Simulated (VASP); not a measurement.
# AlOs in VASP: single point with LDA

Aim: the single point of AlOs with LDA.

Everything below comes from runs of VASP 6.6.1. Logs are shortened: lines on timing, memory, paths and dates and some standing lists are left out, and cuts for length are marked.

## 1. The cell of the first run

The cell holds a slab with vacuum, 2 atoms: a = 2.998 Å, b = 2.998 Å, c = 15.499 Å, α = 90.00°, β = 90.00°, γ = 90.00°.

## 2. Single point, LDA

INCAR

```
SYSTEM = AlOs
PREC = Accurate
ENCUT = 520
EDIFF = 1E-6
ISMEAR = 1
SIGMA = 0.15
LREAL = .FALSE.
LASPH = .TRUE.
NELM = 120
ALGO = Normal
ISIF = 2
LWAVE = .FALSE.
LCHARG = .TRUE.
LDIPOL = .TRUE.
IDIPOL = 3
DIPOL = 0.5 0.5 0.500
LELF = .TRUE.
LVHAR = .TRUE.
LVACPOTAV = .TRUE.
NBANDS = 12
GGA_COMPAT = .FALSE.
NELMDL = -8
```

KPOINTS

```
Automatic mesh
0
G
  6 6 1
  0 0 0
```

POSCAR

```
AlOs
1.0
    2.9979100000      0.0000000000      0.0000000000
    0.0000000000      2.9979100000      0.0000000000
    0.0000000000      0.0000000000     15.4989550000
Al Os
1 1
Direct
    0.0000000000      0.0000000000      0.4516433527
    0.5000000000      0.5000000000      0.5483566473
```

Potentials or basis: VASP PAW LDA potentials, release 64 (Al, Os).

Launch:

```sh
$ cat potpaw_LDA.64/Al/POTCAR potpaw_LDA.64/Os/POTCAR > POTCAR
$ mpirun -np 1 vasp_std > vasp.out
```

OUTCAR:

```text
SYSTEM = AlOs
   PREC = Accurate
   ENCUT = 520
   EDIFF = 1E-6
   ISMEAR = 1
   LREAL = .FALSE.
   LASPH = .TRUE.
   NELM = 120
   ISIF = 2
   NELMDL = -8

 ion  position               nearest neighbor table
   1  0.000  0.000  0.452-   2 2.60   2 2.60   2 2.60   2 2.60
   2  0.500  0.500  0.548-   1 2.60   1 2.60   1 2.60   1 2.60

  LATTYP: Found a simple tetragonal cell.
 ALAT       =     2.9979100000
 C/A-ratio  =     5.1699200443

  Lattice vectors:

 A1 = (   2.9979100000,   0.0000000000,   0.0000000000)
 A2 = (   0.0000000000,   2.9979100000,   0.0000000000)
 A3 = (   0.0000000000,   0.0000000000,  15.4989550000)

Analysis of symmetry for initial positions (statically):
=====================================================================
 Subroutine PRICEL returns:
 Original cell was already a primitive cell.

 Routine SETGRP: Setting up the symmetry group for a
 simple tetragonal supercell.

 Subroutine GETGRP returns: Found  8 space group operations
 (whereof  8 operations were pure point group operations)
 out of a pool of 16 trial point group operations.

The static configuration has the point symmetry C_4v.

Analysis of symmetry for dynamics (positions and initial velocities):
=====================================================================
 Subroutine PRICEL returns:
 Original cell was already a primitive cell.

 Routine SETGRP: Setting up the symmetry group for a
 simple tetragonal supercell.

 Subroutine GETGRP returns: Found  8 space group operations
 (whereof  8 operations were pure point group operations)
 out of a pool of 16 trial point group operations.

The dynamic configuration has the point symmetry C_4v.

 Subroutine INISYM returns: Found  8 space group operations
 (whereof  8 operations are pure point group operations),
 and found     1 'primitive' translations

----------------------------------------------------------------------------------------

                                     Primitive cell

  volume of cell :     139.2963

  direct lattice vectors                    reciprocal lattice vectors
     2.997910000  0.000000000  0.000000000     0.333565717  0.000000000  0.000000000
     0.000000000  2.997910000  0.000000000     0.000000000  0.333565717  0.000000000
     0.000000000  0.000000000 15.498955000     0.000000000  0.000000000  0.064520479

  length of vectors
     2.997910000  2.997910000 15.498955000     0.333565717  0.333565717  0.064520479

  position of ions in fractional coordinates (direct lattice)
     0.000000000  0.000000000  0.451643353
     0.500000000  0.500000000  0.548356647

  ion indices of the primitive-cell ions
   primitive index   ion index
                 1           1
                 2           2

----------------------------------------------------------------------------------------

 KPOINTS: Automatic mesh

Automatic generation of k-mesh.
 Grid dimensions read from file:
 generate k-points for:    6    6    1

 Generating k-lattice:

  Cartesian coordinates                     Fractional coordinates (reciprocal lattice)
     0.055594286  0.000000000  0.000000000     0.166666667  0.000000000  0.000000000
     0.000000000  0.055594286  0.000000000     0.000000000  0.166666667  0.000000000
     0.000000000  0.000000000  0.064520479     0.000000000  0.000000000  1.000000000

  Length of vectors
     0.055594286  0.055594286  0.064520479

  Shift w.r.t. Gamma in fractional coordinates (k-lattice)
     0.000000000  0.000000000  0.000000000

 Subroutine IBZKPT returns following result:
 ===========================================

 Found     10 irreducible k-points:

 Following reciprocal coordinates:
            Coordinates               Weight
  0.000000  0.000000  0.000000      1.000000
  0.166667  0.000000  0.000000      4.000000
  0.333333  0.000000  0.000000      4.000000
  0.500000  0.000000  0.000000      2.000000
  0.166667  0.166667  0.000000      4.000000
  0.333333  0.166667  0.000000      8.000000
  0.500000  0.166667  0.000000      4.000000
  0.333333  0.333333  0.000000      4.000000
  0.500000  0.333333  0.000000      4.000000
  0.500000  0.500000  0.000000      1.000000
   k-points           NKPTS =     10   k-points in BZ     NKDIM =     10   number of bands    NBANDS=     12
   number of dos      NEDOS =    301   number of ions     NIONS =      2
   total plane-waves  NPLWV =  69120
   dimension x,y,z NGX =    24 NGY =   24 NGZ =  120
   dimension x,y,z NGXF=    48 NGYF=   48 NGZF=  240
   ions per type =               1   1
   NGX,Y,Z   is equivalent  to a cutoff of  13.31, 13.31, 12.87 a.u.
   NGXF,Y,Z  is equivalent  to a cutoff of  26.62, 26.62, 25.74 a.u.
 SYSTEM =  AlOs
   PREC   = accura    normal or accurate (medium, high low for compatibility)
   ISTART =      0    job   : 0-new  1-cont  2-samecut
   ICHARG =      2    charge: 1-file 2-atom 10-const
   ISPIN  =      1    spin polarized calculation?
   LNONCOLLINEAR =      F non collinear calculations
   LSORBIT =      F    spin-orbit coupling
   LASPH  =      T    aspherical Exc in radial PAW
   ENCUT  =  520.0 eV  38.22 Ry    6.18 a.u.   5.57  5.57 28.82*2*pi/ulx,y,z
   NELM   =    120;   NELMIN=  2; NELMDL= -8     # of ELM steps
   EDIFF  = 0.1E-05   stopping-criterion for ELM
   LREAL  =      F    real-space projection
   EDIFFG = 0.1E-04   stopping-criterion for IOM
   NSW    =      0    number of steps for IOM
   IBRION =     -1    ionic relax: 0-MD 1-quasi-New 2-CG
   NFREE  =      0    steps in history (QN), initial steepest desc. (CG)
   ISIF   =      2    stress and relaxation
   ISYM   =      2    0-nonsym 1-usesym 2-fastsym
   POTIM  = 0.5000    time-step for ionic-motion
   TEBEG  =    0.0;   TEEND  =   0.0 temperature during run
   PSTRESS=    0.0 pullay stress
   NELECT =      11.0000    total number of electrons
   NUPDOWN=      -1.0000    fix difference up-down
   EMIN   =  10.00;   EMAX   =-10.00  energy-range for DOS
   EFERMI =   0.00;   METHOD = LEGACY
   ISMEAR =     1;   SIGMA  =   0.15  broadening in eV -4-tet -1-fermi 0-gaus
   EFERMI_NEDOS =   21; number of points for ismear=-14 and -15
   IALGO  =     38    algorithm
   IMIX   =      4    mixing-type and parameters
     AMIX     =   0.40;   BMIX     =  1.00
     AMIX_MAG =   1.60;   BMIX_MAG =  1.00
  volume/ion in A,a.u.               =      69.65       470.01
  Fermi-wavevector in a.u.,A,eV,Ry     =   0.702359  1.327266  6.711866  0.493308
  Thomas-Fermi vector in A             =   1.787037
   LORBIT       =      0    0 simple, 1 ext, 2 COOP (PROOUT), +10 PAW based schemes
   GGA     = CA    functional components
   LHFCALC =     F    Hartree Fock is set to
   AEXX    =    0.0000 exact exchange contribution
   IVDW    =     0    specifies the selected vdW correction
   LEPSILON=     F    determine dielectric tensor
   LRPA    =     F    only Hartree local field effects (RPA)
 non-spin polarized calculation
 Methfessel and Paxton  Order N= 1 SIGMA  =   0.15
  energy-cutoff  :      520.00
  volume of cell :      139.30
 maximum number of plane-waves:      3785
 NGX is ok and might be reduce to    24

 number of electron      11.0000001 magnetization

 dipolmoment           0.000000      0.000000      0.086584 electrons x Angstroem

 Free energy of the ion-electron system (eV)
  ---------------------------------------------------
  ext. energy  EPLUGINS =         0.00000000
  ---------------------------------------------------
  free energy    TOTEN  =       -13.53822978 eV

  energy without entropy =      -13.52637980  energy(sigma->0) =      -13.53427979

 E-fermi :  -1.8686     XC(G=0):  -4.0568

 val. band max:       -1.8836002063   @ k =   0.3333   0.3333   0.0000
 cond. band min:      -1.8606562586   @ k =   0.1667   0.1667   0.0000
 fundamental gap:      0.0229439477
 Fermi energy:        -1.8685649407

 k-point     1 :       0.0000    0.0000    0.0000
  band No.  band energies     occupation
      1     -10.2078      2.00000
      2      -6.0804      2.00000
      3      -4.9337      2.00000
      4      -2.5152      2.00000
      5      -2.0042      2.02424
      6      -2.0042      2.02424
      7      -0.7817     -0.00000
      8      -0.7724     -0.00000
      9       1.8824      0.00000
     10       3.2471      0.00000
     11       4.6043      0.00000
     12       5.6989      0.00000

 k-point     2 :       0.1667    0.0000    0.0000
  band No.  band energies     occupation
      1      -9.7203      2.00000
      2      -5.6381      2.00000
      3      -4.6482      2.00000
      4      -3.0293      2.00000
      5      -2.1227      2.03758
      6      -1.9464      1.76059
      7      -1.2817     -0.00000
      8      -0.0042     -0.00000
      9       2.2326      0.00000
     10       3.5035      0.00000
     11       3.7752      0.00000
     12       5.1646      0.00000

 k-point     3 :       0.3333    0.0000    0.0000
  band No.  band energies     occupation
      1      -8.4364      2.00000
      2      -5.4253      2.00000
      3      -4.1738      2.00000
      4      -2.9474      2.00000
      5      -2.2489      2.00197
      6      -1.7764      0.14740
      7      -1.6612     -0.06477
      8      -0.0274     -0.00000
      9       2.3039      0.00000
     10       3.6348      0.00000
     11       4.3498      0.00000
     12       4.9835      0.00000

 k-point     4 :       0.5000    0.0000    0.0000
  band No.  band energies     occupation
      1      -7.0392      2.00000
      2      -6.4703      2.00000
      3      -3.8717      2.00000
      4      -2.5856      2.00000
      5      -2.5191      2.00000
      6      -1.5979     -0.02851
      7      -1.0807     -0.00000
      8      -0.4741     -0.00000
      9       1.9666      0.00000
     10       3.6795      0.00000
     11       5.1132      0.00000
     12       6.1686      0.00000

 k-point     5 :       0.1667    0.1667    0.0000
  band No.  band energies     occupation
      1      -9.2493      2.00000
      2      -5.1040      2.00000
      3      -4.4202      2.00000
      4      -3.0270      2.00000
      5      -2.6318      2.00000
      6      -1.9823      1.95722
      7      -1.8607      0.91090
      8       0.8418     -0.00000
      9       2.6791      0.00000
     10       3.5731      0.00000
     11       4.0392      0.00000
     12       4.5762      0.00000

 k-point     6 :       0.3333    0.1667    0.0000
  band No.  band energies     occupation
      1      -8.0263      2.00000
      2      -4.8806      2.00000
      3      -4.0792      2.00000
      4      -3.2274      2.00000
      5      -2.5750      2.00000
      6      -2.0878      2.05867
      7      -1.5248     -0.00557
      8       0.7494     -0.00000
      9       2.7749      0.00000
     10       4.1369      0.00000
     11       4.8801      0.00000
     12       5.1720      0.00000

 k-point     7 :       0.5000    0.1667    0.0000
  band No.  band energies     occupation
      1      -6.8089      2.00000
      2      -5.8919      2.00000
      3      -3.8923      2.00000
      4      -3.4154      2.00000
      5      -2.3106      2.00025
      6      -1.8603      0.90728
      7      -0.0561     -0.00000
      8       0.0216     -0.00000
      9       2.1203      0.00000
     10       4.3945      0.00000
     11       5.5546      0.00000
     12       5.8786      0.00000

 k-point     8 :       0.3333    0.3333    0.0000
  band No.  band energies     occupation
      1      -7.0678      2.00000
      2      -4.6480      2.00000
      3      -4.4807      2.00000
      4      -3.0947      2.00000
      5      -1.9409      1.72041
      6      -1.8836      1.16871
      7      -0.9367     -0.00000
      8       1.7033      0.00000
      9       2.2668      0.00000
     10       4.1955      0.00000
     11       5.4450      0.00000
     12       5.9474      0.00000

 k-point     9 :       0.5000    0.3333    0.0000
  band No.  band energies     occupation
      1      -6.3936      2.00000
      2      -5.0322      2.00000
      3      -4.8178      2.00000
      4      -2.8463      2.00000
      5      -1.8049      0.34840
      6      -1.1109     -0.00000
      7       0.6212     -0.00000
      8       0.9798     -0.00000
      9       2.6868      0.00000
     10       3.7161      0.00000
     11       4.1996      0.00000
     12       6.2634      0.00000

 k-point    10 :       0.5000    0.5000    0.0000
  band No.  band energies     occupation
      1      -6.3209      2.00000
      2      -4.9208      2.00000
      3      -4.9208      2.00000
      4      -2.6817      2.00000
      5      -0.0403     -0.00000
      6       0.0741     -0.00000
      7       0.0741     -0.00000
      8       0.6043     -0.00000
      9       2.4982      0.00000
     10       3.7955      0.00000
     11       3.7955      0.00000
     12       5.8364      0.00000

------------------------ aborting loop because EDIFF is reached ----------------------------------------

  FORCE on cell =-STRESS in cart. coord.  units (eV):
  Direction    XX          YY          ZZ          XY          YZ          ZX
  --------------------------------------------------------------------------------------
  -------------------------------------------------------------------------------------
  Total       -5.9399679     -5.9399679     -3.4535435      0.0000000      0.0000000      0.0000000
  in kB      -68.3211362    -68.3211362    -39.7224392      0.0000000      0.0000000      0.0000000
  external PRESSURE =     -58.7882372 kB  Pullay stress =       0.0000000 kB

 VOLUME and BASIS-vectors are now :
 -----------------------------------------------------------------------------
  energy-cutoff  :      520.00
  volume of cell :      139.30
      direct lattice vectors                 reciprocal lattice vectors
     2.997910000  0.000000000  0.000000000     0.333565717  0.000000000  0.000000000
     0.000000000  2.997910000  0.000000000     0.000000000  0.333565717  0.000000000
     0.000000000  0.000000000 15.498955000     0.000000000  0.000000000  0.064520479

 POSITION                                       TOTAL-FORCE (eV/Angst)
 -----------------------------------------------------------------------------------
      0.00000      0.00000      7.00000        -0.000000      0.000000      2.293911
      1.49896      1.49896      8.49896         0.000000      0.000000     -2.293911
 -----------------------------------------------------------------------------------
    total drift:                                0.000000     -0.000000     -0.000003

  FREE ENERGIE OF THE ION-ELECTRON SYSTEM (eV)
  ---------------------------------------------------
  free  energy   TOTEN  =       -13.5382297813 eV

  energy  without entropy=      -13.5263797999  energy(sigma->0) =      -13.53427979

 vacuum level on the upper side and lower side of the slab         3.710         1.967
```

Run time: 27 s. Hardware: 1 thread of Intel Xeon 8481C, shared host; peak memory 0.2 GiB.

What came out:

| Quantity | Value |
| --- | --- |
| Free energy | -13.5382 eV |
| Largest force | 2.294 eV/Å |
| Band gap on the k mesh | zero (an odd number of electrons rules out a gap without spin polarisation) |

Forces in eV/Å, atoms in the order of the input:
```
Al   0.000  0.000  2.294
Os   0.000  0.000 -2.294
```

Levels at points of the mesh, in eV from the Fermi level:
```
           k point  band 1  band 2  band 3  band 4  band 5  band 6  band 7  band 8  band 9  band 10
(0.00, 0.00, 0.00)   -8.34   -4.21   -3.07   -0.65   -0.14   -0.14    1.09    1.10    3.75     5.12
(0.50, 0.00, 0.00)   -5.17   -4.60   -2.00   -0.72   -0.65    0.27    0.79    1.39    3.84     5.55
(0.50, 0.50, 0.00)   -4.45   -3.05   -3.05   -0.81    1.83    1.94    1.94    2.47    4.37     5.66
```

Caveat: spin-orbit coupling is left out, which moves the levels of the heavy elements.

The gap in the log of VASP goes by the Fermi energy; the results here count the filled bands.